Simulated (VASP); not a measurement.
# AlCo in VASP: further runs

AlCo is run at these levels: PBE; tasks: single point.

Program: VASP 6.6.1. These are calculated values, not measurements. Logs are shortened: lines on timing, memory, paths and dates and some standing lists are left out, and cuts for length are marked.

### Step 1. The cell of the first run

The cell holds a slab with vacuum, 8 atoms: a = 2.853 Å, b = 4.034 Å, c = 22.052 Å, α = 90.00°, β = 90.00°, γ = 90.00°.

### Step 2. Single point, PBE

The input, INCAR:

```
SYSTEM = AlCo
ALGO = Normal
DIPOL = 0.5 0.5 0.500
EDIFF = 1E-6
ENCUT = 520
GGA = PE
IDIPOL = 3
ISIF = 2
ISMEAR = -1
LASPH = .TRUE.
LCHARG = .FALSE.
LDIPOL = .TRUE.
LREAL = .FALSE.
LWAVE = .FALSE.
NBANDS = 34
NELM = 100
PREC = Accurate
SIGMA = 0.1
```

The input, KPOINTS:

```
k-points
0
G
  13 9 1
  0 0 0
```

The input, POSCAR:

```
AlCo
1.0
    2.8528193276      0.0000000000      0.0000000000
    0.0000000000      4.0344957842      0.0000000000
    0.0000000000      0.0000000000     22.0517000000
Co Al
4 4
Direct
    0.7500000000      0.0000000000      0.3627828313
    0.7500000000      0.5000000000      0.4542609434
    0.7500000000      0.0000000000      0.5457390560
    0.7500000000      0.5000000000      0.6372171687
    0.2500000000      0.5000000000      0.3627828313
    0.2500000000      0.0000000000      0.4542609434
    0.2500000000      0.5000000000      0.5457390560
    0.2500000000      0.0000000000      0.6372171687
```

Potentials or basis: VASP PAW PBE potentials, release 64 (Co, Al).

Command:

```
cat potpaw_PBE.64/Co/POTCAR potpaw_PBE.64/Al/POTCAR > POTCAR
mpirun -np 1 vasp_std > vasp.out
```

OUTCAR:

```text
SYSTEM = AlCo
   EDIFF = 1E-6
   ENCUT = 520
   GGA = PE
   ISIF = 2
   ISMEAR = -1
   LASPH = .TRUE.
   LREAL = .FALSE.
   NELM = 100
   PREC = Accurate

 ion  position               nearest neighbor table
   1  0.750  0.000  0.363-   6 2.47   6 2.47   5 2.47   5 2.47   5 2.47   5 2.47   2 2.85   2 2.85

   2  0.750  0.500  0.454-   5 2.47   5 2.47   6 2.47   6 2.47   6 2.47   6 2.47   7 2.47   7 2.47
                             1 2.85   1 2.85   3 2.85   3 2.85
   3  0.750  0.000  0.546-   7 2.47   7 2.47   7 2.47   7 2.47   6 2.47   6 2.47   8 2.47   8 2.47
                             2 2.85   2 2.85   4 2.85   4 2.85
   4  0.750  0.500  0.637-   8 2.47   8 2.47   8 2.47   8 2.47   7 2.47   7 2.47   3 2.85   3 2.85

   5  0.250  0.500  0.363-   2 2.47   2 2.47   1 2.47   1 2.47   1 2.47   1 2.47   6 2.85   6 2.85

   6  0.250  0.000  0.454-   1 2.47   1 2.47   2 2.47   2 2.47   2 2.47   2 2.47   3 2.47   3 2.47
                             5 2.85   5 2.85   7 2.85   7 2.85
   7  0.250  0.500  0.546-   3 2.47   3 2.47   3 2.47   3 2.47   2 2.47   2 2.47   4 2.47   4 2.47
                             6 2.85   6 2.85   8 2.85   8 2.85
   8  0.250  0.000  0.637-   4 2.47   4 2.47   4 2.47   4 2.47   3 2.47   3 2.47   7 2.85   7 2.85

  LATTYP: Found a simple orthorhombic cell.
 ALAT       =     2.8528193276
 B/A-ratio  =     1.4142135624
 C/A-ratio  =     7.7297919944

  Lattice vectors:

 A1 = (   2.8528193276,   0.0000000000,   0.0000000000)
 A2 = (   0.0000000000,   4.0344957842,   0.0000000000)
 A3 = (   0.0000000000,   0.0000000000,  22.0517000000)

Analysis of symmetry for initial positions (statically):
=====================================================================
 Subroutine PRICEL returns:
 Original cell was already a primitive cell.

 Routine SETGRP: Setting up the symmetry group for a
 simple orthorhombic supercell.

 Subroutine GETGRP returns: Found  8 space group operations
 (whereof  2 operations were pure point group operations)
 out of a pool of  8 trial point group operations.

The static configuration has the point symmetry C_1h.
 The point group associated with its full space group is D_2h.

Analysis of symmetry for dynamics (positions and initial velocities):
=====================================================================
 Subroutine PRICEL returns:
 Original cell was already a primitive cell.

 Routine SETGRP: Setting up the symmetry group for a
 simple orthorhombic supercell.

 Subroutine GETGRP returns: Found  8 space group operations
 (whereof  2 operations were pure point group operations)
 out of a pool of  8 trial point group operations.

The dynamic configuration has the point symmetry C_1h.
[... 127 lines left out ...]
   ISMEAR =    -1;   SIGMA  =   0.10  broadening in eV -4-tet -1-fermi 0-gaus
   EFERMI_NEDOS =   21; number of points for ismear=-14 and -15
   IALGO  =     38    algorithm
   IMIX   =      4    mixing-type and parameters
     AMIX     =   0.40;   BMIX     =  1.00
     AMIX_MAG =   1.60;   BMIX_MAG =  1.00
  volume/ion in A,a.u.               =      31.73       214.10
  Fermi-wavevector in a.u.,A,eV,Ry     =   0.939695  1.775765 12.014296  0.883026
  Thomas-Fermi vector in A             =   2.067032
   LORBIT       =      0    0 simple, 1 ext, 2 COOP (PROOUT), +10 PAW based schemes
   GGA     = PE    functional components
   LHFCALC =     F    Hartree Fock is set to
   AEXX    =    0.0000 exact exchange contribution
   IVDW    =     0    specifies the selected vdW correction
   LEPSILON=     F    determine dielectric tensor
   LRPA    =     F    only Hartree local field effects (RPA)
 non-spin polarized calculation
  energy-cutoff  :      520.00
  volume of cell :      253.81
 maximum number of plane-waves:      6873
 NGX is ok and might be reduce to    24
   NGX = 11   NGY = 15   NGZ = 83

 number of electron      47.9999993 magnetization

 dipolmoment           0.000000      0.000000      0.000000 electrons x Angstroem

 Free energy of the ion-electron system (eV)
  ---------------------------------------------------
  ext. energy  EPLUGINS =         0.00000000
  ---------------------------------------------------
  free energy    TOTEN  =       -44.84565309 eV

  energy without entropy =      -44.63991761  energy(sigma->0) =      -44.74278535

 E-fermi :   0.7384     XC(G=0):  -5.4176

 val. band max:        0.7332734837   @ k =   0.0769   0.4444   0.0000
 cond. band min:       0.7426474526   @ k =   0.2308   0.1111   0.0000
 fundamental gap:      0.0093739689
 Fermi energy:         0.7383665931

 k-point     1 :       0.0000    0.0000    0.0000
  band No.  band energies     occupation
      1      -9.5739      2.00000
      2      -8.1595      2.00000
      3      -6.1844      2.00000
      4      -4.4512      2.00000
      5      -2.4109      2.00000
      6      -2.0929      2.00000
[... 877 lines left out ...]
     33       6.4542      0.00000
     34       6.9290      0.00000

 [... further k-points ...]

------------------------ aborting loop because EDIFF is reached ----------------------------------------

 vacuum level on the upper side and lower side of the slab       (xc-potential included)        -0.128        -0.128

  FORCE on cell =-STRESS in cart. coord.  units (eV):
  Direction    XX          YY          ZZ          XY          YZ          ZX
  --------------------------------------------------------------------------------------
  -------------------------------------------------------------------------------------
  Total       -4.5751945     -2.7299913     -0.3219220      0.0000000      0.0000000     -0.0000000
  in kB      -28.8811536    -17.2332122     -2.0321493      0.0000000      0.0000000     -0.0000000
  external PRESSURE =     -16.0488384 kB  Pullay stress =       0.0000000 kB

 VOLUME and BASIS-vectors are now :
 -----------------------------------------------------------------------------
  energy-cutoff  :      520.00
  volume of cell :      253.81
      direct lattice vectors                 reciprocal lattice vectors
     2.852819328  0.000000000  0.000000000     0.350530435  0.000000000  0.000000000
     0.000000000  4.034495784  0.000000000     0.000000000  0.247862448  0.000000000
     0.000000000  0.000000000 22.051700000     0.000000000  0.000000000  0.045347978

 POSITION                                       TOTAL-FORCE (eV/Angst)
 -----------------------------------------------------------------------------------
      2.13961      0.00000      7.99998        -0.000000     -0.000000      0.592874
      2.13961      2.01725     10.01723        -0.000000      0.000000      0.343393
      2.13961      0.00000     12.03447         0.000000      0.000000     -0.343393
      2.13961      2.01725     14.05172        -0.000000     -0.000000     -0.592874
      0.71320      2.01725      7.99998        -0.000000      0.000000     -0.556728
      0.71320      0.00000     10.01723        -0.000000      0.000000     -0.296401
      0.71320      2.01725     12.03447        -0.000000      0.000000      0.296401
      0.71320      0.00000     14.05172        -0.000000      0.000000      0.556728
 -----------------------------------------------------------------------------------
    total drift:                                0.000000     -0.000000      0.000008

  FREE ENERGIE OF THE ION-ELECTRON SYSTEM (eV)
  ---------------------------------------------------
  free  energy   TOTEN  =       -44.8456530879 eV

  energy  without entropy=      -44.6399176094  energy(sigma->0) =      -44.74278535

 vacuum level on the upper side and lower side of the slab         5.546         5.546
```

Run time: 6.2 min. Hardware: 1 thread of Intel Xeon Platinum 8488C (Sapphire Rapids), shared host; peak memory 0.48 GiB.

What came out:

| Item | Value |
| --- | --- |
| Free energy | -44.8457 eV |
| Largest force | 0.593 eV/Å |
| Band gap on the k mesh | zero (bands 24 and 25 overlap by 0.92 eV) |

Forces on the atoms (eV/Å):
```
Co   0.000  0.000  0.593
Co   0.000  0.000  0.343
Co   0.000  0.000 -0.343
Co   0.000  0.000 -0.593
Al   0.000  0.000 -0.557
Al   0.000  0.000 -0.296
Al   0.000  0.000  0.296
Al   0.000  0.000  0.557
```

Caveat: the run has no spin polarisation.

### Step 3. Single point, PBE

The input, INCAR:

```
ALGO = Normal
DIPOL = 0.5 0.5 0.500
EDIFF = 1E-6
ENCUT = 520
GGA = PE
IDIPOL = 3
ISIF = 2
ISMEAR = -1
LASPH = T
LCHARG = F
LDIPOL = T
LREAL = F
LWAVE = F
NBANDS = 34
NELM = 80
PREC = Accurate
SIGMA = 0.1
```

The input, KPOINTS:

```
k-points
0
Gamma
  13 9 1
```

POSCAR is that of step 2.

Potentials or basis: VASP PAW PBE potentials, release 64 (Co, Al).

Command:

```
cat potpaw_PBE.64/Co/POTCAR potpaw_PBE.64/Al/POTCAR > POTCAR
mpirun -np 1 vasp_std > vasp.out
```

Run time: 5.3 min. Hardware: 1 thread of Intel Xeon Platinum 8488C (Sapphire Rapids), shared host; peak memory 0.48 GiB.

It converged, with:

```
Free energy            : -44.8457 eV
Largest force          : 0.593 eV/Å
Band gap on the k mesh : zero (bands 24 and 25 overlap by 0.92 eV)
```

Forces on the atoms (eV/Å):
```
Co   0.000  0.000  0.593
Co   0.000  0.000  0.343
Co   0.000  0.000 -0.343
Co   0.000  0.000 -0.593
Al   0.000  0.000 -0.557
Al   0.000  0.000 -0.296
Al   0.000  0.000  0.296
Al   0.000  0.000  0.557
```

Levels at points of the mesh, in eV from the Fermi level:
| k point | band 20 | band 21 | band 22 | band 23 | band 24 | band 25 | band 26 | band 27 | band 28 | band 29 |
| --- | --- | --- | --- | --- | --- | --- | --- | --- | --- | --- |
| (0.00, 0.00, 0.00) | -0.58 | -0.52 | -0.51 | -0.45 | -0.38 | -0.37 | -0.26 | 1.01 | 2.71 | 3.15 |

Caveat: the run has no spin polarisation. Spin polarisation is off, so any magnetic state and its effect on volume and gap are missing.
